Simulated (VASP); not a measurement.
# Hf (P6_3/mmc) in VASP: further runs

Runs on Hf. Level: PBEsol. Tasks: relaxation of cell and atoms, single point.

Program: VASP 6.6.1. These are calculated values, not measurements. Logs are shortened: lines on timing, memory, paths and dates and some standing lists are left out, and cuts for length are marked.

## 1. The cell of the first run

The structure is hexagonal, space group P6_3/mmc (No. 194). Conventional cell: a = 3.197 Å, b = 3.197 Å, c = 5.058 Å, α = 90.00°, β = 90.00°, γ = 120.00°. Within 4.1 Å of Hf (site symmetry -6m2) lie 12 Hf at 3.13 to 3.20 Å.

## 2. Relaxation of cell and atoms, PBEsol

INCAR reads:

```
ALGO     = Normal         # electronic algorithm
EDIFF    = 1E-7           # SCF threshold, eV
EDIFFG   = -0.01          # ionic threshold
ENCUT    = 500            # plane-wave cutoff, eV
GGA      = PS             # functional
GGA_COMPAT= False        
IBRION   = 2              # ionic algorithm
ISIF     = 3              # what is computed and relaxed
ISMEAR   = -1             # smearing method
LASPH    = True           # aspherical terms in the spheres
LCHARG   = False          # write CHGCAR
LREAL    = False          # projectors in reciprocal space
LWAVE    = False          # write WAVECAR
NELM     = 120            # most SCF steps
NELMIN   = 4            
NSW      = 80             # ionic steps
PREC     = Accurate       # precision mode
SIGMA    = 0.05           # smearing width, eV
```

KPOINTS reads:

```
k-points
0
Gamma
  12 12 7
```

POSCAR reads:

```
Hf
1.0
    3.1967000000      0.0000000000      0.0000000000
   -1.5983500000      2.7684234083      0.0000000000
    0.0000000000      0.0000000000      5.0578000000
Hf
2
Direct
    0.3333333333      0.6666666667      0.2500000000
    0.6666666667      0.3333333333      0.7500000000
```

Potentials or basis: VASP PAW PBE potentials, release 64 (Hf_pv).

Command:

```console
cat potpaw_PBE.64/Hf_pv/POTCAR > POTCAR
mpirun -np 1 vasp_std > vasp.out
```

OUTCAR:

```text
EDIFF = 1E-7
   EDIFFG = -0.01
   ENCUT = 500
   GGA = PS
   IBRION = 2
   ISIF = 3
   ISMEAR = -1
   LASPH = True
   LREAL = False
   NELM = 120
   NELMIN = 4
   NSW = 80
   PREC = Accurate

 ion  position               nearest neighbor table
   1  0.333  0.667  0.250-   2 3.13   2 3.13   2 3.13   2 3.13   2 3.13   2 3.13
   2  0.667  0.333  0.750-   1 3.13   1 3.13   1 3.13   1 3.13   1 3.13   1 3.13

  LATTYP: Found a hexagonal cell.
 ALAT       =     3.1967000000
 C/A-ratio  =     1.5821941377

  Lattice vectors:

 A1 = (   3.1967000000,   0.0000000000,   0.0000000000)
 A2 = (  -1.5983500000,   2.7684234083,   0.0000000000)
 A3 = (   0.0000000000,   0.0000000000,   5.0578000000)

Analysis of symmetry for initial positions (statically):
=====================================================================
 Subroutine PRICEL returns:
 Original cell was already a primitive cell.

 Routine SETGRP: Setting up the symmetry group for a
 hexagonal supercell.

 Subroutine GETGRP returns: Found 24 space group operations
 (whereof 12 operations were pure point group operations)
 out of a pool of 24 trial point group operations.

The static configuration has the point symmetry D_3d.
 The point group associated with its full space group is D_6h.

Analysis of symmetry for dynamics (positions and initial velocities):
=====================================================================
 Subroutine PRICEL returns:
 Original cell was already a primitive cell.

 Routine SETGRP: Setting up the symmetry group for a
 hexagonal supercell.

 Subroutine GETGRP returns: Found 24 space group operations
 (whereof 12 operations were pure point group operations)
 out of a pool of 24 trial point group operations.

The dynamic configuration has the point symmetry D_3d.
 The point group associated with its full space group is D_6h.

 Subroutine INISYM returns: Found 24 space group operations
 (whereof 12 operations are pure point group operations),
 and found     1 'primitive' translations

----------------------------------------------------------------------------------------

                                     Primitive cell

  volume of cell :      44.7606

  direct lattice vectors                    reciprocal lattice vectors
     3.196700000  0.000000000  0.000000000     0.312822598  0.180608211  0.000000000
    -1.598350000  2.768423408  0.000000000     0.000000000  0.361216423  0.000000000
     0.000000000  0.000000000  5.057800000     0.000000000  0.000000000  0.197714421

  length of vectors
     3.196700000  3.196700000  5.057800000     0.361216423  0.361216423  0.197714421

  position of ions in fractional coordinates (direct lattice)
     0.333333333  0.666666667  0.250000000
     0.666666667  0.333333333  0.750000000

  ion indices of the primitive-cell ions
   primitive index   ion index
                 1           1
                 2           2

----------------------------------------------------------------------------------------

 KPOINTS: k-points

Automatic generation of k-mesh.
 Grid dimensions read from file:
 generate k-points for:   12   12    7

 Generating k-lattice:

  Cartesian coordinates                     Fractional coordinates (reciprocal lattice)
     0.026068550  0.015050684  0.000000000     0.083333333  0.000000000  0.000000000
     0.000000000  0.030101369  0.000000000     0.000000000  0.083333333  0.000000000
     0.000000000  0.000000000  0.028244917     0.000000000  0.000000000  0.142857143

  Length of vectors
     0.030101369  0.030101369  0.028244917

  Shift w.r.t. Gamma in fractional coordinates (k-lattice)
     0.000000000  0.000000000  0.000000000

 Subroutine IBZKPT returns following result:
 ===========================================

 Found     76 irreducible k-points:

 Following reciprocal coordinates:
            Coordinates               Weight
  0.000000  0.000000  0.000000      1.000000
  0.083333  0.000000  0.000000      6.000000
  0.166667 -0.000000  0.000000      6.000000
  0.250000 -0.000000  0.000000      6.000000
  0.333333  0.000000  0.000000      6.000000
  0.416667  0.000000  0.000000      6.000000
[... 16 lines left out ...]
  0.250000 -0.000000  0.142857     12.000000
  0.333333  0.000000  0.142857     12.000000
 [... further k-points ...]
   k-points           NKPTS =     76   k-points in BZ     NKDIM =     76   number of bands    NBANDS=     14
   number of dos      NEDOS =    301   number of ions     NIONS =      2
   total plane-waves  NPLWV =  23040
   dimension x,y,z NGX =    24 NGY =   24 NGZ =   40
   dimension x,y,z NGXF=    48 NGYF=   48 NGZF=   80
   ions per type =               2
   NGX,Y,Z   is equivalent  to a cutoff of  12.48, 12.48, 13.15 a.u.
   NGXF,Y,Z  is equivalent  to a cutoff of  24.96, 24.96, 26.30 a.u.
 SYSTEM =  unknown system
   PREC   = accura    normal or accurate (medium, high low for compatibility)
   ISTART =      0    job   : 0-new  1-cont  2-samecut
   ICHARG =      2    charge: 1-file 2-atom 10-const
   ISPIN  =      1    spin polarized calculation?
   LNONCOLLINEAR =      F non collinear calculations
   LSORBIT =      F    spin-orbit coupling
   LASPH  =      T    aspherical Exc in radial PAW
   ENCUT  =  500.0 eV  36.75 Ry    6.06 a.u.   5.83  5.83  9.22*2*pi/ulx,y,z
   NELM   =    120;   NELMIN=  4; NELMDL= -5     # of ELM steps
   EDIFF  = 0.1E-06   stopping-criterion for ELM
   LREAL  =      F    real-space projection
   EDIFFG = -.1E-01   stopping-criterion for IOM
   NSW    =     80    number of steps for IOM
   IBRION =      2    ionic relax: 0-MD 1-quasi-New 2-CG
   NFREE  =      1    steps in history (QN), initial steepest desc. (CG)
   ISIF   =      3    stress and relaxation
   ISYM   =      2    0-nonsym 1-usesym 2-fastsym
   POTIM  = 0.5000    time-step for ionic-motion
   TEBEG  =    0.0;   TEEND  =   0.0 temperature during run
   PSTRESS=    0.0 pullay stress
   NELECT =      20.0000    total number of electrons
   NUPDOWN=      -1.0000    fix difference up-down
   EMIN   =  10.00;   EMAX   =-10.00  energy-range for DOS
   EFERMI =   0.00;   METHOD = LEGACY
   ISMEAR =    -1;   SIGMA  =   0.05  broadening in eV -4-tet -1-fermi 0-gaus
   EFERMI_NEDOS =   21; number of points for ismear=-14 and -15
   IALGO  =     38    algorithm
   IMIX   =      4    mixing-type and parameters
     AMIX     =   0.40;   BMIX     =  1.00
     AMIX_MAG =   1.60;   BMIX_MAG =  1.00
  volume/ion in A,a.u.               =      22.38       151.03
  Fermi-wavevector in a.u.,A,eV,Ry     =   1.251563  2.365112 21.312311  1.566411
  Thomas-Fermi vector in A             =   2.385505
   LORBIT       =      0    0 simple, 1 ext, 2 COOP (PROOUT), +10 PAW based schemes
   GGA     = PS    functional components
   LHFCALC =     F    Hartree Fock is set to
   AEXX    =    0.0000 exact exchange contribution
   IVDW    =     0    specifies the selected vdW correction
   LEPSILON=     F    determine dielectric tensor
   LRPA    =     F    only Hartree local field effects (RPA)
 conjugate gradient relaxation of ions
 non-spin polarized calculation
  energy-cutoff  :      500.00
  volume of cell :       44.76
 maximum number of plane-waves:      1152
 NGX is ok and might be reduce to    24

--------------------------------------- Ionic step        1  -------------------------------------------

 number of electron      20.0000004 magnetization

 Free energy of the ion-electron system (eV)
  ---------------------------------------------------
  ext. energy  EPLUGINS =         0.00000000
  ---------------------------------------------------
  free energy    TOTEN  =       -20.98997112 eV

  energy without entropy =      -20.97676903  energy(sigma->0) =      -20.98337008

------------------------ aborting loop because EDIFF is reached ----------------------------------------

  FORCE on cell =-STRESS in cart. coord.  units (eV):
  Direction    XX          YY          ZZ          XY          YZ          ZX
  --------------------------------------------------------------------------------------
  -------------------------------------------------------------------------------------
  Total       -1.1272834     -1.1272834     -1.1880255     -0.0000000      0.0000000      0.0000000
  in kB      -40.3503802    -40.3503802    -42.5246047     -0.0000000      0.0000000      0.0000000
  external PRESSURE =     -41.0751217 kB  Pullay stress =       0.0000000 kB
[... 57 lines left out ...]
  energy  without entropy=      -20.9641744405  energy(sigma->0) =      -20.97115688

--------------------------------------- Ionic step        3  -------------------------------------------

 number of electron      19.9999996 magnetization

 Free energy of the ion-electron system (eV)
  ---------------------------------------------------
  ext. energy  EPLUGINS =         0.00000000
  ---------------------------------------------------
  free energy    TOTEN  =       -21.01197727 eV

  energy without entropy =      -20.99846349  energy(sigma->0) =      -21.00522038

 E-fermi :   5.0228     XC(G=0): -11.5628

 val. band max:        5.0124363002   @ k =   0.0833   0.0833   0.0000
 cond. band min:       5.0243484213   @ k =   0.0000   0.0000   0.4286
 fundamental gap:      0.0119121210
 Fermi energy:         5.0228105146

 k-point     1 :       0.0000    0.0000    0.0000
  band No.  band energies     occupation
      1     -25.9887      2.00000
      2     -25.1461      2.00000
      3     -25.1461      2.00000
      4     -25.0008      2.00000
      5     -25.0008      2.00000
      6     -24.9986      2.00000
      7      -2.4959      2.00000
      8       1.1852      2.00000
      9       5.8319      0.00000
     10       6.1900      0.00000
     11       6.1900      0.00000
     12       6.4922      0.00000
     13       7.0538      0.00000
     14       7.0538      0.00000
[... 375 lines left out ...]
 k-point    24 :       0.3333    0.0000    0.1429
  band No.  band energies     occupation
      1     -25.7641      2.00000
      2     -25.5729      2.00000
      3     -25.5019      2.00000
      4     -25.2879      2.00000
      5     -25.1418      2.00000
      6     -25.0859      2.00000
      7       0.3939      2.00000
      8       2.5789      2.00000
      9       3.2450      2.00000
     10       4.3430      2.00000
     11       5.6972      0.00000
     12       6.2611      0.00000
     13       6.3677      0.00000
     14       9.2296      0.00000

 [... further k-points ...]

------------------------ aborting loop because EDIFF is reached ----------------------------------------

  FORCE on cell =-STRESS in cart. coord.  units (eV):
  Direction    XX          YY          ZZ          XY          YZ          ZX
  --------------------------------------------------------------------------------------
  -------------------------------------------------------------------------------------
  Total       -0.0132317     -0.0132317     -0.0088397     -0.0000000      0.0000000     -0.0000000
  in kB       -0.4917832     -0.4917832     -0.3285471     -0.0000000      0.0000000     -0.0000000
  external PRESSURE =      -0.4373712 kB  Pullay stress =       0.0000000 kB
[... 17 lines left out ...]
  FREE ENERGIE OF THE ION-ELECTRON SYSTEM (eV)
  ---------------------------------------------------
  free  energy   TOTEN  =       -21.0119772736 eV

  energy  without entropy=      -20.9984634860  energy(sigma->0) =      -21.00522038

 reached required accuracy - stopping structural energy minimisation
```

Wall time 1.7 min (1 thread of Intel Xeon 8481C, shared host); peak memory 0.19 GiB.

What came out:

```yaml
Free_energy: -21.0120 eV
Relaxed_volume: 21.55 Å³/atom
Relaxed_cell: a = 3.158 Å, b = 3.158 Å, c = 4.993 Å, α = 90.00°, β = 90.00°, γ = 120.00°
Space_group_after_relaxing_to_0.1_Å: P6_3/mmc (No. 194)
Energy_gained_by_relaxing: 11.0 meV/atom
Ionic_steps: 3
Pressure_after_relaxing: 0.0 GPa
Band_gap_on_the_k_mesh: zero (bands 10 and 11 overlap by 1.45 eV)
```

The path:
```tsv
step	energy change (eV)	largest force (eV/Å)	pressure (GPa)	volume (Å³)
1	0.0000	0.0000	-4.11	44.76
2	0.0118	0.0000	5.77	41.15
3	-0.0220	0.0000	-0.04	43.11
```

Final structure:
```
CELL_PARAMETERS angstrom
3.15755 0.00000 0.00000
-1.57878 2.73452 0.00000
0.00000 0.00000 4.99253
ATOMIC_POSITIONS crystal
Hf 0.33333 0.66667 0.25000
Hf 0.66667 0.33333 0.75000
```

Caveat: the PAW data sets were made with another functional, which shifts forces and pressure a little; spin-orbit coupling is left out, which moves the levels of the heavy elements.

## 3. Single point, PBEsol

This run uses another cell than the first one, of 21.62 Å³/atom.

INCAR reads:

```
SYSTEM = Hf
ALGO = Normal ; EDIFF = 1E-6
ENCUT = 500 ; GGA = PS
GGA_COMPAT = .False. ; ISIF = 2
ISMEAR = -1 ; LASPH = .True.
LCHARG = .False. ; LREAL = .False.
LWAVE = .False. ; NBANDS = 17
NELM = 120 ; PREC = Accurate
SIGMA = 0.05
```

KPOINTS reads:

```
k-points
0
Gamma
  12 12 7
  0 0 0
```

POSCAR reads:

```
Hf
1.0
    3.1596308836      0.0000000000      0.0000000000
   -1.5798154418      2.7363206118      0.0000000000
    0.0000000000      0.0000000000      5.0003035386
Hf
2
Direct
    0.3333333333      0.6666666667      0.2500000000
    0.6666666667      0.3333333333      0.7500000000
```

Potentials or basis: VASP PAW PBE potentials, release 64 (Hf_pv).

Command:

```console
cat potpaw_PBE.64/Hf_pv/POTCAR > POTCAR
mpirun -np 1 vasp_std > vasp.out
```

Run time: 29 s. Hardware: 1 thread of Intel Xeon (Emerald Rapids), shared host; peak memory 0.18 GiB.

It converged, with:

```yaml
Free_energy: -21.0115 eV
Pressure: -0.4 GPa
Band_gap_on_the_k_mesh: zero (bands 10 and 11 overlap by 1.45 eV)
```

Stress tensor (GPa, compression positive):
```
-0.31  0.00  0.00
 0.00 -0.31  0.00
 0.00  0.00 -0.44
```

Levels at points of the mesh, in eV from the Fermi level:
| k point | band 8 | band 9 | band 10 | band 11 | band 12 | band 13 |
| --- | --- | --- | --- | --- | --- | --- |
| (0.00, 0.00, 0.00) | -3.83 | 0.79 | 1.17 | 1.17 | 1.46 | 2.03 |
| (0.50, 0.00, 0.00) | -2.88 | -2.34 | -0.73 | 0.76 | 0.91 | 1.73 |

Caveat: the PAW data sets were made with another functional, which shifts forces and pressure a little; spin-orbit coupling is left out, which moves the levels of the heavy elements.

## 4. Single point, PBEsol

INCAR reads:

```
PREC     = Accurate       # precision mode
ENCUT    = 500            # plane-wave cutoff, eV
EDIFF    = 1E-6           # SCF threshold, eV
ISMEAR   = -1             # smearing method
SIGMA    = 0.05           # smearing width, eV
LREAL    = False          # projectors in reciprocal space
LASPH    = True           # aspherical terms in the spheres
NELM     = 120            # most SCF steps
ALGO     = Normal         # electronic algorithm
ISIF     = 2              # what is computed and relaxed
LWAVE    = False          # write WAVECAR
LCHARG   = True           # write CHGCAR
GGA      = PS             # functional
LELF     = True           # ELF
LVHAR    = True         
NBANDS   = 17             # bands
GGA_COMPAT= False
```

KPOINTS reads:

```
Automatic mesh
0
Gamma
  12 12 7
```

POSCAR reads:

```
Hf
1.0
    3.1967000000      0.0000000000      0.0000000000
   -1.5983500000      2.7684234083      0.0000000000
    0.0000000000      0.0000000000      5.0578000000
Hf
2
Direct
    0.3333333333      0.6666666667      0.2500000000
    0.6666666667      0.3333333333      0.7500000000
```

Command:

```console
cat potpaw_PBE.64/Hf_pv/POTCAR > POTCAR
mpirun -np 1 vasp_std > vasp.out
```

Wall time 27 s (1 thread of Intel Xeon 8481C, shared host); peak memory 0.19 GiB.

The run converged. Its results:

| Item | Value |
| --- | --- |
| Free energy | -20.9900 eV |
| Pressure | -4.1 GPa |
| Band gap on the k mesh | zero (bands 10 and 11 overlap by 1.47 eV) |

Stress tensor (GPa, compression positive):
```
-4.01  0.00  0.00
 0.00 -4.01  0.00
 0.00  0.00 -4.24
```

Levels at points of the mesh, in eV from the Fermi level:
```csv
k point,band 8,band 9,band 10,band 11,band 12,band 13
"(0.00, 0.00, 0.00)",-3.72,0.66,1.16,1.16,1.44,1.98
"(0.50, 0.00, 0.00)",-2.75,-2.23,-0.79,0.77,0.86,1.66
```

Caveat: the cell stands under tension; the PAW data sets were made with another functional, which shifts forces and pressure a little; spin-orbit coupling is left out, which moves the levels of the heavy elements.

## 5. Overview

| task | cell | gap on the mesh (eV) | pressure (GPa) |
| --- | --- | --- | --- |
| relaxation of cell and atoms | relaxed from a = 3.197, b = 3.197, c = 5.058 Å, angles 90.0, 90.0, 120.0°, 2 atoms | none | 0.0 |
| single point | a = 3.160, b = 3.160, c = 5.000 Å, angles 90.0, 90.0, 120.0°, 2 atoms | none | -0.4 |
| single point | a = 3.197, b = 3.197, c = 5.058 Å, angles 90.0, 90.0, 120.0°, 2 atoms | none | -4.1 |

Alike in all rows: level PBEsol; potentials or basis VASP PAW PBE potentials, release 64 (Hf_pv); no spin polarisation; k mesh 12 × 12 × 7; cutoff (eV) 500; smearing fermi-dirac 0.05 eV.

Caveats: the PAW data sets were made with another functional, which shifts forces and pressure a little; spin-orbit coupling is left out, which moves the levels of the heavy elements; the cell stands under tension (at least some runs).

Absolute energies hang on the potentials; compare differences alone.
